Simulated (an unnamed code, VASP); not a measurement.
**SnO in VASP and in the unnamed code**

```
Sn O
1.0
     3.77311    0.00000    0.00000
     0.00000    3.77311    0.00000
     0.00000    0.00000    4.80831
Sn O
2 2
Direct
  0.50000 0.00000 0.24537
  0.00000 0.50000 0.75463
  0.00000 0.00000 0.00000
  0.50000 0.50000 0.00000
```

Change from the starting cell: volume scaled by 0.98, ions relaxed.

Alike in both runs: functional PBE; k mesh 12 × 12 × 10; occupations fermi-dirac, width 0.05 eV; no spin polarisation.

The unnamed code relaxed the structure, and its values are those at the end. VASP's run is a single point on that final structure, the one shown.

|  | VASP | unnamed code |
| --- | --- | --- |
| version | VASP 6.6.1 | unnamed code |
| potentials or method | VASP PAW PBE potentials, release 64 (Sn_d, O) | plane-wave PAW, scalar-relativistic |
| plane-wave cutoff (eV) | 520 | 420 |
| valence electrons in the cell | 40 | 40 |

VASP gave:

| Quantity | Value |
| --- | --- |
| pressure (GPa) | 4.5 |
| rms of the force components (eV/Å) | 0.035 |

Problem. Estimate the unnamed code's values.

Solution. Pressure (GPa): 4.2; rms of the force components (eV/Å): 0.000.

The unnamed code's warnings: stress scf threshold loose.

How long it took:

|  | VASP | unnamed code |
| --- | --- | --- |
| wall time | not given | 29 s |
| run on | 1 core | 1 thread |
| processor | AMD EPYC (Zen 3) | Intel Xeon 6975P-C (Granite Rapids) |
| launch command | `mpirun -np 1 vasp_std > vasp.out` | `dft run input.yaml --threads 1 --pin off --max-ram 3072MiB --backend cpu --events-out ev --progress --plain --runs-dir out` |

Each run was timed once on a host shared with other jobs, which can slow it. The unnamed code's time covers its whole relaxation, of 4 steps. The unnamed code was a development build. These times show the scale of the cost.
